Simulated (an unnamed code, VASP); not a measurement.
## W: VASP beside the unnamed code

```
W
1.0
     2.82701    0.00000    0.00000
    -1.41350    2.44826    0.00000
     0.00000    0.00000   24.23297
W
5
Cartesian
  1.4135 0.8161 7.4590
  0.0000 1.6322 9.7947
  0.0000 0.0000 12.1165
  1.4135 0.8161 14.4383
  0.0000 1.6322 16.7739
```

Alike in both runs: functional PBEsol; k mesh 12 × 12 × 1; occupations gaussian, width 0.1 eV; no spin polarisation.

The unnamed code relaxed the structure, and its values are those at the end. VASP's run is a single point on that final structure, the one shown.

|  | VASP | unnamed code |
| --- | --- | --- |
| version | VASP 6.6.1 | unnamed code |
| potentials or method | VASP PAW PBE potentials, release 64 (W_sv) | scalar-relativistic, plane waves, PAW |
| plane-wave cutoff (eV) | 520 | 420 |
| valence electrons in the cell | 70 | 70 |

The unnamed code gave:

| Item | Value |
| --- | --- |
| gap on the k mesh at the Fermi level (eV) | none |
| rms of the force components (eV/Å) | 0.002 |
| work function, face that differs most (eV) | 5.16 |

**Question.** Estimate VASP's values.

**Answer.** gap on the k mesh at the Fermi level (eV): none; rms of the force components (eV/Å): 0.011; work function, face that differs most (eV): 5.16.

VASP's potentials were made for PBE, not for PBEsol. A gap of «none» marks a metal or a gap that the smearing closes. The functional is the same, so the differences come from potentials, cutoffs and numerics. The unnamed code's warnings: xc potential rough in thin density.

Spin-orbit coupling is off throughout.

Time and hardware:

- unnamed code: 78 s of wall time on 1 thread of an Intel Xeon Platinum 8259CL (Skylake/Cascade Lake), started by `dft run input.yaml --threads 1 --pin off --max-ram 2560MiB --backend cpu --events-out ev --progress --plain --runs-dir out`.

Each run was timed once on a host shared with other jobs, which can slow it. The unnamed code's time covers its whole relaxation, of 4 steps. The unnamed code was a development build.
